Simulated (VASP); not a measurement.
# Si4W (I4/mmm) in VASP: a series of runs

Runs on Si4W. Level: PBE. Tasks: single point, relaxation of cell and atoms.

Everything below comes from runs of VASP 6.6.1. Logs are shortened: lines on timing, memory, paths and dates and some standing lists are left out, and cuts for length are marked.

## 1. The cell of the first run

Symmetry: I4/mmm, No. 139, tetragonal system. The conventional cell has a = 4.849 Å, b = 4.849 Å, c = 7.607 Å, α = 90.00°, β = 90.00°, γ = 90.00°. Within 3.3 Å of Si (site symmetry 4mm) lie 1 W at 2.49 Å and 5 Si at 2.63 to 2.76 Å. Si (site symmetry mmm) has 2 W at 2.42 Å and 4 Si at 2.76 Å within 3.2 Å. W (site symmetry 4/mmm) has 6 Si at 2.42 to 2.49 Å within 3.2 Å.

## 2. Single point, PBE

File INCAR:

```
ALGO = Normal
EDIFF = 1E-6
ENCUT = 500
GGA = PE
GGA_COMPAT = False
ISIF = 2
ISMEAR = 0
LASPH = True
LCHARG = True
LELF = True
LREAL = False
LVHAR = True
LWAVE = False
NBANDS = 23
NELM = 120
PREC = Accurate
SIGMA = 0.2
```

File KPOINTS:

```
k-points
0
Gamma
  5 5 5
```

File POSCAR:

```
Si4W
1.0
   -2.4244847303      2.4244847303      3.8033474502
    2.4244847303     -2.4244847303      3.8033474502
    2.4244847303      2.4244847303     -3.8033474502
Si W
4 1
Direct
    0.6731074807      0.6731074807      0.0000000000
    0.5000000000      0.0000000000      0.5000000000
    0.0000000000      0.5000000000      0.5000000000
    0.3268925193      0.3268925193      0.0000000000
    0.0000000000      0.0000000000      0.0000000000
```

Potentials or basis: VASP PAW PBE potentials, release 64 (Si, W_sv).

Launch:

```sh
> cat potpaw_PBE.64/Si/POTCAR potpaw_PBE.64/W_sv/POTCAR > POTCAR
> mpirun -np 1 vasp_std > vasp.out
```

OUTCAR:

```text
EDIFF = 1E-6
   ENCUT = 500
   GGA = PE
   ISIF = 2
   ISMEAR = 0
   LASPH = True
   LREAL = False
   NELM = 120
   PREC = Accurate

 ion  position               nearest neighbor table
   1  0.673  0.673  0.000-   5 2.49   4 2.63   2 2.76   3 2.76   2 2.76   3 2.76
   2  0.500  0.000  0.500-   5 2.42   5 2.42   1 2.76   1 2.76   4 2.76   4 2.76
   3  0.000  0.500  0.500-   5 2.42   5 2.42   1 2.76   1 2.76   4 2.76   4 2.76
   4  0.327  0.327  0.000-   5 2.49   1 2.63   3 2.76   2 2.76   2 2.76   3 2.76
   5  0.000  0.000  0.000-   2 2.42   3 2.42   3 2.42   2 2.42   1 2.49   4 2.49

  LATTYP: Found a body centered tetragonal cell.
 ALAT       =     4.8489694606
 C/A-ratio  =     1.5687240273

  Lattice vectors:

 A1 = (  -2.4244847303,   2.4244847303,   3.8033474502)
 A2 = (   2.4244847303,  -2.4244847303,   3.8033474502)
 A3 = (   2.4244847303,   2.4244847303,  -3.8033474502)

Analysis of symmetry for initial positions (statically):
=====================================================================
 Subroutine PRICEL returns:
 Original cell was already a primitive cell.

 Routine SETGRP: Setting up the symmetry group for a
 body centered tetragonal supercell.

 Subroutine GETGRP returns: Found 16 space group operations
 (whereof 16 operations were pure point group operations)
 out of a pool of 16 trial point group operations.

The static configuration has the point symmetry D_4h.

Analysis of symmetry for dynamics (positions and initial velocities):
=====================================================================
 Subroutine PRICEL returns:
 Original cell was already a primitive cell.

 Routine SETGRP: Setting up the symmetry group for a
 body centered tetragonal supercell.

 Subroutine GETGRP returns: Found 16 space group operations
 (whereof 16 operations were pure point group operations)
 out of a pool of 16 trial point group operations.

The dynamic configuration has the point symmetry D_4h.

 Subroutine INISYM returns: Found 16 space group operations
 (whereof 16 operations are pure point group operations),
 and found     1 'primitive' translations

----------------------------------------------------------------------------------------

                                     Primitive cell

  volume of cell :      89.4262

  direct lattice vectors                    reciprocal lattice vectors
    -2.424484730  2.424484730  3.803347450     0.000000000  0.206229387  0.131463140
     2.424484730 -2.424484730  3.803347450     0.206229387  0.000000000  0.131463140
     2.424484730  2.424484730 -3.803347450     0.206229387  0.206229387  0.000000000

  length of vectors
     5.120713255  5.120713255  5.120713255     0.244567204  0.244567204  0.291652396

  position of ions in fractional coordinates (direct lattice)
     0.673107481  0.673107481  0.000000000
     0.500000000  0.000000000  0.500000000
     0.000000000  0.500000000  0.500000000
     0.326892519  0.326892519  0.000000000
     0.000000000  0.000000000  0.000000000

  ion indices of the primitive-cell ions
   primitive index   ion index
                 1           1
                 2           2
                 3           3
                 4           4
                 5           5

----------------------------------------------------------------------------------------

 KPOINTS: k-points

Automatic generation of k-mesh.
 Grid dimensions read from file:
 generate k-points for:    5    5    5

 Generating k-lattice:

  Cartesian coordinates                     Fractional coordinates (reciprocal lattice)
     0.000000000  0.041245877  0.026292628     0.200000000  0.000000000  0.000000000
     0.041245877  0.000000000  0.026292628     0.000000000  0.200000000  0.000000000
     0.041245877  0.041245877  0.000000000     0.000000000  0.000000000  0.200000000

  Length of vectors
     0.048913441  0.048913441  0.058330479

  Shift w.r.t. Gamma in fractional coordinates (k-lattice)
     0.000000000  0.000000000  0.000000000

 Subroutine IBZKPT returns following result:
 ===========================================

 Found     18 irreducible k-points:

 Following reciprocal coordinates:
            Coordinates               Weight
  0.000000  0.000000  0.000000      1.000000
  0.200000  0.000000  0.000000      8.000000
  0.400000 -0.000000  0.000000      8.000000
  0.200000  0.200000  0.000000      8.000000
  0.400000  0.200000 -0.000000     16.000000
 -0.400000  0.200000 -0.000000     16.000000
[... 10 lines left out ...]
 -0.400000  0.400000  0.400000      4.000000
 -0.400000 -0.400000  0.400000      2.000000
   k-points           NKPTS =     18   k-points in BZ     NKDIM =     18   number of bands    NBANDS=     23
   number of dos      NEDOS =    301   number of ions     NIONS =      5
   total plane-waves  NPLWV =  64000
   dimension x,y,z NGX =    40 NGY =   40 NGZ =   40
   dimension x,y,z NGXF=    80 NGYF=   80 NGZF=   80
   ions per type =               4   1
   NGX,Y,Z   is equivalent  to a cutoff of  12.99, 12.99, 12.99 a.u.
   NGXF,Y,Z  is equivalent  to a cutoff of  25.97, 25.97, 25.97 a.u.
 SYSTEM =  unknown system
   PREC   = accura    normal or accurate (medium, high low for compatibility)
   ISTART =      0    job   : 0-new  1-cont  2-samecut
   ICHARG =      2    charge: 1-file 2-atom 10-const
   ISPIN  =      1    spin polarized calculation?
   LNONCOLLINEAR =      F non collinear calculations
   LSORBIT =      F    spin-orbit coupling
   LASPH  =      T    aspherical Exc in radial PAW
   ENCUT  =  500.0 eV  36.75 Ry    6.06 a.u.   9.34  9.34  9.34*2*pi/ulx,y,z
   NELM   =    120;   NELMIN=  2; NELMDL= -5     # of ELM steps
   EDIFF  = 0.1E-05   stopping-criterion for ELM
   LREAL  =      F    real-space projection
   EDIFFG = 0.1E-04   stopping-criterion for IOM
   NSW    =      0    number of steps for IOM
   IBRION =     -1    ionic relax: 0-MD 1-quasi-New 2-CG
   NFREE  =      0    steps in history (QN), initial steepest desc. (CG)
   ISIF   =      2    stress and relaxation
   ISYM   =      2    0-nonsym 1-usesym 2-fastsym
   POTIM  = 0.5000    time-step for ionic-motion
   TEBEG  =    0.0;   TEEND  =   0.0 temperature during run
   PSTRESS=    0.0 pullay stress
   NELECT =      30.0000    total number of electrons
   NUPDOWN=      -1.0000    fix difference up-down
   EMIN   =  10.00;   EMAX   =-10.00  energy-range for DOS
   EFERMI =   0.00;   METHOD = LEGACY
   ISMEAR =     0;   SIGMA  =   0.20  broadening in eV -4-tet -1-fermi 0-gaus
   EFERMI_NEDOS =   21; number of points for ismear=-14 and -15
   IALGO  =     38    algorithm
   IMIX   =      4    mixing-type and parameters
     AMIX     =   0.40;   BMIX     =  1.00
     AMIX_MAG =   1.60;   BMIX_MAG =  1.00
  volume/ion in A,a.u.               =      17.89       120.70
  Fermi-wavevector in a.u.,A,eV,Ry     =   1.137523  2.149607 17.605383  1.293959
  Thomas-Fermi vector in A             =   2.274228
   LORBIT       =      0    0 simple, 1 ext, 2 COOP (PROOUT), +10 PAW based schemes
   GGA     = PE    functional components
   LHFCALC =     F    Hartree Fock is set to
   AEXX    =    0.0000 exact exchange contribution
   IVDW    =     0    specifies the selected vdW correction
   LEPSILON=     F    determine dielectric tensor
   LRPA    =     F    only Hartree local field effects (RPA)
 non-spin polarized calculation
 Gauss-broadening in eV      SIGMA  =   0.20
  energy-cutoff  :      500.00
  volume of cell :       89.43
 maximum number of plane-waves:      2290
 NGX is ok and might be reduce to    40
   NGX = 19   NGY = 19   NGZ = 19

 number of electron      30.0000001 magnetization

 Free energy of the ion-electron system (eV)
  ---------------------------------------------------
  ext. energy  EPLUGINS =         0.00000000
  ---------------------------------------------------
  free energy    TOTEN  =       -31.42257976 eV

  energy without entropy =      -31.39371988  energy(sigma->0) =      -31.40814982

 E-fermi :   7.7166     XC(G=0): -10.7157

 val. band max:        7.5875711978   @ k =  -0.4000  -0.4000   0.2000
 cond. band min:       7.8284776622   @ k =   0.2000   0.0000   0.0000
 fundamental gap:      0.2409064644
 Fermi energy:         7.7166478596

 k-point     1 :       0.0000    0.0000    0.0000
  band No.  band energies     occupation
      1     -65.7933      2.00000
      2     -30.1459      2.00000
      3     -30.1459      2.00000
      4     -30.0439      2.00000
      5      -4.4414      2.00000
      6       0.8296      2.00000
[... 15 lines left out ...]
     22      11.4201      0.00000
     23      12.1146      0.00000

 k-point     2 :       0.2000    0.0000    0.0000
  band No.  band energies     occupation
      1     -65.7932      2.00000
      2     -30.1474      2.00000
      3     -30.1459      2.00000
      4     -30.0441      2.00000
      5      -4.0950      2.00000
      6       0.3720      2.00000
[... 15 lines left out ...]
     22      12.0324      0.00000
     23      13.4738      0.00000

 k-point     3 :       0.4000   -0.0000    0.0000
  band No.  band energies     occupation
      1     -65.7932      2.00000
      2     -30.1500      2.00000
      3     -30.1460      2.00000
      4     -30.0445      2.00000
      5      -3.1359      2.00000
      6      -1.2745      2.00000
[... 15 lines left out ...]
     22      12.7390      0.00000
     23      13.2809      0.00000

 k-point     4 :       0.2000    0.2000    0.0000
  band No.  band energies     occupation
      1     -65.7932      2.00000
      2     -30.1475      2.00000
      3     -30.1475      2.00000
      4     -30.0444      2.00000
      5      -3.5882      2.00000
      6       0.2047      2.00000
[... 15 lines left out ...]
     22      12.3139      0.00000
     23      13.2370      0.00000

 k-point     5 :       0.4000    0.2000   -0.0000
  band No.  band energies     occupation
      1     -65.7932      2.00000
      2     -30.1500      2.00000
      3     -30.1475      2.00000
      4     -30.0446      2.00000
      5      -2.6292      2.00000
      6      -1.2985      2.00000
[... 15 lines left out ...]
     22      12.6465      0.00000
     23      13.5481      0.00000

 k-point     6 :      -0.4000    0.2000   -0.0000
  band No.  band energies     occupation
      1     -65.7932      2.00000
      2     -30.1500      2.00000
      3     -30.1475      2.00000
      4     -30.0444      2.00000
      5      -3.1495      2.00000
      6      -0.6117      2.00000
[... 15 lines left out ...]
     22      11.8435      0.00000
     23      13.2222      0.00000

 k-point     7 :      -0.2000    0.2000    0.0000
  band No.  band energies     occupation
      1     -65.7932      2.00000
      2     -30.1475      2.00000
      3     -30.1473      2.00000
      4     -30.0441      2.00000
      5      -3.9366      2.00000
      6       0.5964      2.00000
[... 197 lines left out ...]
     22      11.9717      0.00000
     23      12.6814      0.00000

 k-point    15 :      -0.2000   -0.4000    0.2000
  band No.  band energies     occupation
      1     -65.7932      2.00000
      2     -30.1476      2.00000
      3     -30.1461      2.00000
      4     -30.0447      2.00000
      5      -3.4505      2.00000
      6      -0.3386      2.00000
[... 15 lines left out ...]
     22      11.6769      0.00000
     23      13.6442      0.00000

 k-point    16 :      -0.2000   -0.2000    0.2000
  band No.  band energies     occupation
      1     -65.7933      2.00000
      2     -30.1460      2.00000
      3     -30.1460      2.00000
      4     -30.0444      2.00000
      5      -4.0871      2.00000
      6       0.5760      2.00000
[... 15 lines left out ...]
     22      11.5516      0.00000
     23      13.1067      0.00000

 k-point    17 :      -0.4000    0.4000    0.4000
  band No.  band energies     occupation
      1     -65.7932      2.00000
      2     -30.1477      2.00000
      3     -30.1462      2.00000
      4     -30.0451      2.00000
      5      -2.8759      2.00000
      6      -0.4574      2.00000
[... 15 lines left out ...]
     22      11.7194      0.00000
     23      12.3981      0.00000

 k-point    18 :      -0.4000   -0.4000    0.4000
  band No.  band energies     occupation
      1     -65.7932      2.00000
      2     -30.1462      2.00000
      3     -30.1462      2.00000
      4     -30.0451      2.00000
      5      -3.2902      2.00000
      6      -0.4283      2.00000
[... 15 lines left out ...]
     22      10.5510      0.00000
     23      12.8043      0.00000

------------------------ aborting loop because EDIFF is reached ----------------------------------------

  FORCE on cell =-STRESS in cart. coord.  units (eV):
  Direction    XX          YY          ZZ          XY          YZ          ZX
  --------------------------------------------------------------------------------------
  -------------------------------------------------------------------------------------
  Total       -0.1843395     -0.1843395      0.0475044      0.0000000     -0.0000000      0.0000000
  in kB       -3.3026624     -3.3026624      0.8510987      0.0000000     -0.0000000      0.0000000
  external PRESSURE =      -1.9180753 kB  Pullay stress =       0.0000000 kB

 VOLUME and BASIS-vectors are now :
 -----------------------------------------------------------------------------
  energy-cutoff  :      500.00
  volume of cell :       89.43
      direct lattice vectors                 reciprocal lattice vectors
    -2.424484730  2.424484730  3.803347450     0.000000000  0.206229387  0.131463140
     2.424484730 -2.424484730  3.803347450     0.206229387  0.000000000  0.131463140
     2.424484730  2.424484730 -3.803347450     0.206229387  0.206229387  0.000000000

 POSITION                                       TOTAL-FORCE (eV/Angst)
 -----------------------------------------------------------------------------------
      0.00000      0.00000      5.12012        -0.000000     -0.000000     -0.011768
      0.00000      2.42448      0.00000        -0.000000     -0.000000      0.000000
      2.42448      0.00000      0.00000        -0.000000     -0.000000      0.000000
      0.00000      0.00000      2.48657         0.000000      0.000000      0.011768
      0.00000      0.00000      0.00000        -0.000000     -0.000000      0.000000
 -----------------------------------------------------------------------------------
    total drift:                               -0.000000      0.000000     -0.000000

  FREE ENERGIE OF THE ION-ELECTRON SYSTEM (eV)
  ---------------------------------------------------
  free  energy   TOTEN  =       -31.4225797584 eV

  energy  without entropy=      -31.3937198842  energy(sigma->0) =      -31.40814982
```

Wall time 23 s (1 thread of Intel Xeon 6975P-C (Granite Rapids), shared host); peak memory 0.24 GiB.

Results:

```yaml
Free_energy: -31.4226 eV
Pressure: -0.2 GPa
Largest_force: 0.012 eV/Å
Band_gap_on_the_k_mesh: zero (band 15 reaches 8.70 eV, above the bottom of band 16 at 6.73 eV)
```

Forces in eV/Å, atoms in the order of the input:
```
Si   0.000  0.000 -0.012
Si   0.000  0.000  0.000
Si   0.000  0.000  0.000
Si   0.000  0.000  0.012
W    0.000  0.000  0.000
```

Levels at points of the mesh, in eV from the Fermi level:
```
           k point  band 12  band 13  band 14  band 15  band 16  band 17  band 18  band 19
(0.00, 0.00, 0.00)    -3.07    -3.07    -1.58    -1.31    -0.99     0.38     0.38     2.32
```

Caveat: the k points lie up to 0.37 Å⁻¹ apart; spin-orbit coupling is left out, which moves the levels of the heavy elements.

(Part 1 of 2 ends here.)
